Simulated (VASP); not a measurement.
# Sm2ZnTe3 (P6/mmm) in VASP: a series of runs

Sm2ZnTe3 is run at these levels: PBE; tasks: single point.

Everything below comes from runs of VASP 6.6.1. Logs are shortened: lines on timing, memory, paths and dates and some standing lists are left out, and cuts for length are marked.

**1. The cell of the first run**

It takes space group P6/mmm (No. 191, hexagonal). Conventional cell: a = 6.951 Å, b = 6.951 Å, c = 4.033 Å, α = 90.00°, β = 90.00°, γ = 120.00°. Within 3.7 Å of Sm (site symmetry -6m2) lie 6 Te at 2.84 Å. Within 5.3 Å of Zn (site symmetry 6/mmm) lie 6 Sm at 4.01 Å and 12 Te at 4.02 Å and 2 Zn at 4.03 Å. Te (site symmetry mmm) has 4 Sm at 2.84 Å and 4 Te at 3.48 Å within 3.7 Å.

The cell was generated, and may not be a known phase.

**2. Single point, PBE**

The input, INCAR:

```
  PREC = Accurate
  ENCUT = 500
  EDIFF = 1E-6
  ISMEAR = 0
  SIGMA = 0.1
  LREAL = F
  LASPH = T
  NELM = 200
  ALGO = Normal
  ISIF = 2
  LWAVE = F
  LCHARG = F
  GGA = PE
  NBANDS = 35
  GGA_COMPAT = F
  LMAXMIX = 6
```

The input, KPOINTS:

```
Automatic mesh
0
Gamma
  3 3 4
```

The input, POSCAR:

```
Sm2ZnTe3
1.0
    6.9507214100      0.0000000000      0.0000000000
   -3.4753607000      6.0195013100      0.0000000000
    0.0000000000      0.0000000000      4.0327348200
Sm Zn Te
2 1 3
Direct
    0.3333333300      0.6666666700      0.5000000000
    0.6666666700      0.3333333300      0.5000000000
    0.0000000000      0.0000000000      0.5000000000
    0.0000000000      0.5000000000      0.0000000000
    0.5000000000      0.0000000000      0.0000000000
    0.5000000000      0.5000000000      0.0000000000
```

Potentials or basis: VASP PAW PBE potentials, release 64 (Sm_3, Zn, Te), 4f in core.

Command:

```console
$ cat potpaw_PBE.64/Sm_3/POTCAR potpaw_PBE.64/Zn/POTCAR potpaw_PBE.64/Te/POTCAR > POTCAR
$ mpirun -np 1 vasp_std > vasp.out
```

OUTCAR:

```text
PREC = Accurate
   ENCUT = 500
   EDIFF = 1E-6
   ISMEAR = 0
   LREAL = F
   LASPH = T
   NELM = 200
   ISIF = 2
   GGA = PE

 ion  position               nearest neighbor table
   1  0.333  0.667  0.500-   5 2.84   5 2.84   4 2.84   4 2.84   6 2.84   6 2.84
   2  0.667  0.333  0.500-   5 2.84   5 2.84   4 2.84   4 2.84   6 2.84   6 2.84
   3  0.000  0.000  0.500-
   4  0.000  0.500  0.000-   1 2.84   2 2.84   1 2.84   2 2.84   5 3.48   5 3.48   6 3.48   6 3.48

   5  0.500  0.000  0.000-   1 2.84   2 2.84   1 2.84   2 2.84   6 3.48   6 3.48   4 3.48   4 3.48

   6  0.500  0.500  0.000-   1 2.84   2 2.84   1 2.84   2 2.84   5 3.48   5 3.48   4 3.48   4 3.48

  LATTYP: Found a hexagonal cell.
 ALAT       =     6.9507214100
 C/A-ratio  =     0.5801893907

  Lattice vectors:

 A1 = (   6.9507214100,   0.0000000000,   0.0000000000)
 A2 = (  -3.4753607000,   6.0195013100,   0.0000000000)
 A3 = (   0.0000000000,   0.0000000000,   4.0327348200)

Analysis of symmetry for initial positions (statically):
=====================================================================
 Subroutine PRICEL returns:
 Original cell was already a primitive cell.

 Routine SETGRP: Setting up the symmetry group for a
 hexagonal supercell.

 Subroutine GETGRP returns: Found 24 space group operations
 (whereof 24 operations were pure point group operations)
 out of a pool of 24 trial point group operations.

The static configuration has the point symmetry D_6h.

Analysis of symmetry for dynamics (positions and initial velocities):
=====================================================================
 Subroutine PRICEL returns:
 Original cell was already a primitive cell.

 Routine SETGRP: Setting up the symmetry group for a
 hexagonal supercell.

 Subroutine GETGRP returns: Found 24 space group operations
 (whereof 24 operations were pure point group operations)
 out of a pool of 24 trial point group operations.

The dynamic configuration has the point symmetry D_6h.

 Subroutine INISYM returns: Found 24 space group operations
 (whereof 24 operations are pure point group operations),
 and found     1 'primitive' translations

----------------------------------------------------------------------------------------

                                     Primitive cell

  volume of cell :     168.7291

  direct lattice vectors                    reciprocal lattice vectors
     6.950721410  0.000000000  0.000000000     0.143869958  0.083063359  0.000000000
    -3.475360700  6.019501310  0.000000000     0.000000000  0.166126719  0.000000000
     0.000000000  0.000000000  4.032734820     0.000000000  0.000000000  0.247970681

  length of vectors
     6.950721410  6.950721403  4.032734820     0.166126718  0.166126719  0.247970681

  position of ions in fractional coordinates (direct lattice)
     0.333333330  0.666666670  0.500000000
     0.666666670  0.333333330  0.500000000
     0.000000000  0.000000000  0.500000000
     0.000000000  0.500000000  0.000000000
     0.500000000  0.000000000  0.000000000
     0.500000000  0.500000000  0.000000000

  ion indices of the primitive-cell ions
   primitive index   ion index
                 1           1
                 2           2
                 3           3
                 4           4
                 5           5
                 6           6

----------------------------------------------------------------------------------------

 KPOINTS: Automatic mesh

Automatic generation of k-mesh.
 Grid dimensions read from file:
 generate k-points for:    3    3    4

 Generating k-lattice:

  Cartesian coordinates                     Fractional coordinates (reciprocal lattice)
     0.047956653  0.027687786  0.000000000     0.333333333  0.000000000  0.000000000
     0.000000000  0.055375573  0.000000000     0.000000000  0.333333333  0.000000000
     0.000000000  0.000000000  0.061992670     0.000000000  0.000000000  0.250000000

  Length of vectors
     0.055375573  0.055375573  0.061992670

  Shift w.r.t. Gamma in fractional coordinates (k-lattice)
     0.000000000  0.000000000  0.000000000

 Subroutine IBZKPT returns following result:
 ===========================================

 Found      9 irreducible k-points:

 Following reciprocal coordinates:
            Coordinates               Weight
  0.000000  0.000000  0.000000      1.000000
  0.333333  0.000000  0.000000      6.000000
  0.333333  0.333333  0.000000      2.000000
  0.000000  0.000000  0.250000      2.000000
  0.333333  0.000000  0.250000     12.000000
  0.333333  0.333333  0.250000      4.000000
  0.000000  0.000000  0.500000      1.000000
  0.333333  0.000000  0.500000      6.000000
  0.333333  0.333333  0.500000      2.000000
   k-points           NKPTS =      9   k-points in BZ     NKDIM =      9   number of bands    NBANDS=     35
   number of dos      NEDOS =    301   number of ions     NIONS =      6
   total plane-waves  NPLWV =  87480
   dimension x,y,z NGX =    54 NGY =   54 NGZ =   30
   dimension x,y,z NGXF=   108 NGYF=  108 NGZF=   60
   ions per type =               2   1   3
   NGX,Y,Z   is equivalent  to a cutoff of  12.92, 12.92, 12.37 a.u.
   NGXF,Y,Z  is equivalent  to a cutoff of  25.83, 25.83, 24.73 a.u.
 SYSTEM =  unknown system
   PREC   = accura    normal or accurate (medium, high low for compatibility)
   ISTART =      0    job   : 0-new  1-cont  2-samecut
   ICHARG =      2    charge: 1-file 2-atom 10-const
   ISPIN  =      1    spin polarized calculation?
   LNONCOLLINEAR =      F non collinear calculations
   LSORBIT =      F    spin-orbit coupling
   LASPH  =      T    aspherical Exc in radial PAW
   ENCUT  =  500.0 eV  36.75 Ry    6.06 a.u.  12.67 12.67  7.35*2*pi/ulx,y,z
   NELM   =    200;   NELMIN=  2; NELMDL= -5     # of ELM steps
   EDIFF  = 0.1E-05   stopping-criterion for ELM
   LREAL  =      F    real-space projection
   EDIFFG = 0.1E-04   stopping-criterion for IOM
   NSW    =      0    number of steps for IOM
   IBRION =     -1    ionic relax: 0-MD 1-quasi-New 2-CG
   NFREE  =      0    steps in history (QN), initial steepest desc. (CG)
   ISIF   =      2    stress and relaxation
   ISYM   =      2    0-nonsym 1-usesym 2-fastsym
   POTIM  = 0.5000    time-step for ionic-motion
   TEBEG  =    0.0;   TEEND  =   0.0 temperature during run
   PSTRESS=    0.0 pullay stress
   NELECT =      52.0000    total number of electrons
   NUPDOWN=      -1.0000    fix difference up-down
   EMIN   =  10.00;   EMAX   =-10.00  energy-range for DOS
   EFERMI =   0.00;   METHOD = LEGACY
   ISMEAR =     0;   SIGMA  =   0.10  broadening in eV -4-tet -1-fermi 0-gaus
   EFERMI_NEDOS =   21; number of points for ismear=-14 and -15
   IALGO  =     38    algorithm
   IMIX   =      4    mixing-type and parameters
     AMIX     =   0.40;   BMIX     =  1.00
     AMIX_MAG =   1.60;   BMIX_MAG =  1.00
  volume/ion in A,a.u.               =      28.12       189.77
  Fermi-wavevector in a.u.,A,eV,Ry     =   1.105807  2.089672 16.637322  1.222809
  Thomas-Fermi vector in A             =   2.242299
   LORBIT       =      0    0 simple, 1 ext, 2 COOP (PROOUT), +10 PAW based schemes
   GGA     = PE    functional components
   LHFCALC =     F    Hartree Fock is set to
   AEXX    =    0.0000 exact exchange contribution
   IVDW    =     0    specifies the selected vdW correction
   LEPSILON=     F    determine dielectric tensor
   LRPA    =     F    only Hartree local field effects (RPA)
 non-spin polarized calculation
 Gauss-broadening in eV      SIGMA  =   0.10
  energy-cutoff  :      500.00
  volume of cell :      168.73
 maximum number of plane-waves:      4335
 NGX is ok and might be reduce to    54

 number of electron      52.0000024 magnetization

 Free energy of the ion-electron system (eV)
  ---------------------------------------------------
  ext. energy  EPLUGINS =         0.00000000
  ---------------------------------------------------
  free energy    TOTEN  =       -22.34411154 eV

  energy without entropy =      -22.34002382  energy(sigma->0) =      -22.34206768

 E-fermi :   5.4371     XC(G=0):  -9.7068

 val. band max:        5.3115023786   @ k =   0.3333   0.0000   0.5000
 cond. band min:       5.5375008538   @ k =   0.0000   0.0000   0.2500
 fundamental gap:      0.2259984752
 Fermi energy:         5.4370633135

 k-point     1 :       0.0000    0.0000    0.0000
  band No.  band energies     occupation
      1     -35.7125      2.00000
      2     -35.6953      2.00000
      3     -15.5404      2.00000
      4     -15.5404      2.00000
      5     -15.3853      2.00000
      6     -15.2828      2.00000
[... 27 lines left out ...]
     34       9.4139      0.00000
     35      10.1334      0.00000

 k-point     2 :       0.3333    0.0000    0.0000
  band No.  band energies     occupation
      1     -35.7089      2.00000
      2     -35.6989      2.00000
      3     -15.5508      2.00000
      4     -15.4954      2.00000
      5     -15.3607      2.00000
      6     -15.3335      2.00000
[... 27 lines left out ...]
     34       9.0287      0.00000
     35       9.0988      0.00000

 k-point     3 :       0.3333    0.3333    0.0000
  band No.  band energies     occupation
      1     -35.7039      2.00000
      2     -35.7039      2.00000
      3     -15.5611      2.00000
      4     -15.4158      2.00000
      5     -15.4158      2.00000
      6     -15.3269      2.00000
[... 27 lines left out ...]
     34       9.1384      0.00000
     35       9.1384      0.00000
[... 153 lines left out ...]
 k-point     8 :       0.3333    0.0000    0.5000
  band No.  band energies     occupation
      1     -35.6956      2.00000
      2     -35.6836      2.00000
      3     -15.8021      2.00000
      4     -15.6847      2.00000
      5     -15.4411      2.00000
      6     -15.3929      2.00000
[... 27 lines left out ...]
     34       9.5859      0.00000
     35       9.7395      0.00000

 k-point     9 :       0.3333    0.3333    0.5000
  band No.  band energies     occupation
      1     -35.6896      2.00000
      2     -35.6896      2.00000
      3     -15.7438      2.00000
      4     -15.7438      2.00000
      5     -15.4481      2.00000
      6     -15.3251      2.00000
[... 27 lines left out ...]
     34      10.1055      0.00000
     35      10.1055      0.00000

------------------------ aborting loop because EDIFF is reached ----------------------------------------

  FORCE on cell =-STRESS in cart. coord.  units (eV):
  Direction    XX          YY          ZZ          XY          YZ          ZX
  --------------------------------------------------------------------------------------
  -------------------------------------------------------------------------------------
  Total       18.7716687     18.7716687     22.0866398      0.0000000      0.0000000      0.0000000
  in kB      178.2474817    178.2474813    209.7249840      0.0000001      0.0000000      0.0000000
  external PRESSURE =     188.7399823 kB  Pullay stress =       0.0000000 kB

 VOLUME and BASIS-vectors are now :
 -----------------------------------------------------------------------------
  energy-cutoff  :      500.00
  volume of cell :      168.73
      direct lattice vectors                 reciprocal lattice vectors
     6.950721410  0.000000000  0.000000000     0.143869958  0.083063359  0.000000000
    -3.475360700  6.019501310  0.000000000     0.000000000  0.166126719  0.000000000
     0.000000000  0.000000000  4.032734820     0.000000000  0.000000000  0.247970681

 POSITION                                       TOTAL-FORCE (eV/Angst)
 -----------------------------------------------------------------------------------
     -0.00000      4.01300      2.01637        -0.000000      0.000000      0.000000
      3.47536      2.00650      2.01637         0.000000     -0.000000      0.000000
      0.00000      0.00000      2.01637         0.000000      0.000000      0.000000
     -1.73768      3.00975      0.00000         0.000000      0.000000      0.000000
      3.47536      0.00000      0.00000         0.000000      0.000000      0.000000
      1.73768      3.00975      0.00000         0.000000      0.000000      0.000000
 -----------------------------------------------------------------------------------
    total drift:                                0.000000      0.000000      0.000000

  FREE ENERGIE OF THE ION-ELECTRON SYSTEM (eV)
  ---------------------------------------------------
  free  energy   TOTEN  =       -22.3441115368 eV

  energy  without entropy=      -22.3400238214  energy(sigma->0) =      -22.34206768
```

It took 48 s on 1 thread of AMD EPYC 7R13 (Zen 3), shared host; peak memory 0.26 GiB.

What came out:

```
Free energy            : -22.3441 eV
Pressure               : 18.9 GPa
Band gap on the k mesh : zero (bands 26 and 27 overlap by 0.31 eV)
```

Caveat: the k points lie up to 0.39 Å⁻¹ apart; spin-orbit coupling is left out, which moves the levels of the heavy elements; the 4f electrons are frozen in the core, so they carry no moment and show no levels.

**3. Single point, PBE**

This run uses another cell than the first one, of 38.88 Å³/atom.

The input, INCAR:

```
SYSTEM = Sm2ZnTe3
PREC = Accurate
ENCUT = 500
EDIFF = 1E-6
ISMEAR = 0
SIGMA = 0.1
LREAL = .False.
LASPH = .True.
NELM = 200
ALGO = Normal
ISIF = 2
LWAVE = .False.
LCHARG = .False.
GGA = PE
NBANDS = 35
GGA_COMPAT = .False.
LMAXMIX = 6
```

The input, KPOINTS:

```
regular mesh
0
Gamma
  3 3 4
  0 0 0
```

The input, POSCAR:

```
Sm2ZnTe3
1.0
    8.1012591035     -0.0000000034      0.0000000000
   -4.0506295488      7.0158961880      0.0000000000
    0.0000000000      0.0000000000      4.1043301062
Sm Zn Te
2 1 3
Direct
    0.3333333333      0.6666666667      0.5000000000
    0.6666666667      0.3333333333      0.5000000000
    0.0000000000      0.0000000000      0.5000000000
    0.0000000000      0.5000000000      0.0000000000
    0.5000000000      0.0000000000      0.0000000000
    0.5000000000      0.5000000000      0.0000000000
```

Potentials or basis: VASP PAW PBE potentials, release 64 (Sm_3, Zn, Te), 4f in core.

Command:

```console
$ cat potpaw_PBE.64/Sm_3/POTCAR potpaw_PBE.64/Zn/POTCAR potpaw_PBE.64/Te/POTCAR > POTCAR
$ mpirun -np 1 vasp_std > vasp.out
```

Run time: 64 s. Hardware: 1 thread of AMD EPYC 7R13 (Zen 3), shared host; peak memory 0.31 GiB.

It converged, with:

| Item | Value |
| --- | --- |
| Free energy | -25.3217 eV |
| Pressure | 0.2 GPa |
| Band gap on the k mesh | zero (bands 26 and 27 overlap by 0.34 eV) |

Stress tensor (GPa, compression positive):
```
0.20 0.00 0.00
0.00 0.20 0.00
0.00 0.00 0.29
```

Levels at points of the mesh, in eV from the Fermi level:
```tsv
k point	band 24	band 25	band 26	band 27	band 28	band 29
(0.00, 0.00, 0.00)	-1.14	-0.70	-0.39	-0.22	1.49	1.49
(0.00, 0.00, 0.50)	-0.73	-0.73	0.12	1.00	1.00	2.19
```

Caveat: the k points lie up to 0.38 Å⁻¹ apart; spin-orbit coupling is left out, which moves the levels of the heavy elements; the 4f electrons are frozen in the core, so they carry no moment and show no levels. Spin polarisation is off, so any magnetic state and its effect on volume and gap are missing.

The gap in the log of VASP goes by the Fermi energy; the results here count the filled bands.